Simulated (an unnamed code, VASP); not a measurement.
## MgSe2 in VASP and in the unnamed code

```
Mg Se
1.0
     6.47488    0.00000    0.00000
     0.00000    6.47488    0.00000
     0.00000    0.00000    6.47488
Mg Se
4 8
Direct
  0.50000 0.50000 0.00000
  0.50000 0.00000 0.50000
  0.00000 0.50000 0.50000
  0.00000 0.00000 0.00000
  0.10604 0.89396 0.39396
  0.89396 0.39396 0.10604
  0.39396 0.10604 0.89396
  0.60604 0.60604 0.60604
  0.89396 0.10604 0.60604
  0.10604 0.60604 0.89396
  0.60604 0.89396 0.10604
  0.39396 0.39396 0.39396
```

Alike in both runs: functional r2SCAN; k mesh 4 × 4 × 4; occupations gaussian, width 0.02 eV; no spin polarisation.

The unnamed code relaxed the structure, and its values are those at the end. VASP's run is a single point on that final structure, the one shown.

|  | VASP | unnamed code |
| --- | --- | --- |
| version | VASP 6.6.1 | unnamed code |
| potentials or method | VASP PAW PBE potentials, release 64 (Mg, Se) | scalar-relativistic, plane waves, PAW |
| plane-wave cutoff (eV) | 660 | 500 |
| valence electrons in the cell | 56 | 168 |

The unnamed code gave:

```
gap on the k mesh at the Fermi level (eV) : 2.08
least direct gap on the mesh (eV)         : 2.18
pressure (GPa)                            : -0.1
rms of the force components (eV/Å)        : 0.004
```

Task: What did VASP give for the same quantities?

Result: gap on the k mesh at the Fermi level (eV): 2.07; least direct gap on the mesh (eV): 2.18; pressure (GPa): -0.3; rms of the force components (eV/Å): 0.001.

VASP's potentials were made for PBE, not for r2SCAN. VASP's potentials hold 56 valence electrons a cell and the unnamed code's 168, so a difference there can come from the potentials and not from the codes.

Run times:

|  | VASP | unnamed code |
| --- | --- | --- |
| wall time | not given | 79 s |
| run on | 1 core | 2 threads |
| processor | virtual AMD Turin | Arm Neoverse V1 |
| launch command | `mpirun -np 1 vasp_std > vasp.out` | `dft run input.yaml --threads 2 --pin off --max-ram 5120MiB --backend cpu --events-out ev --progress --plain --runs-dir out` |

Each run was timed once on a shared host, so it is rough. The unnamed code's time covers its whole relaxation, of 4 steps. The unnamed code was a development build.
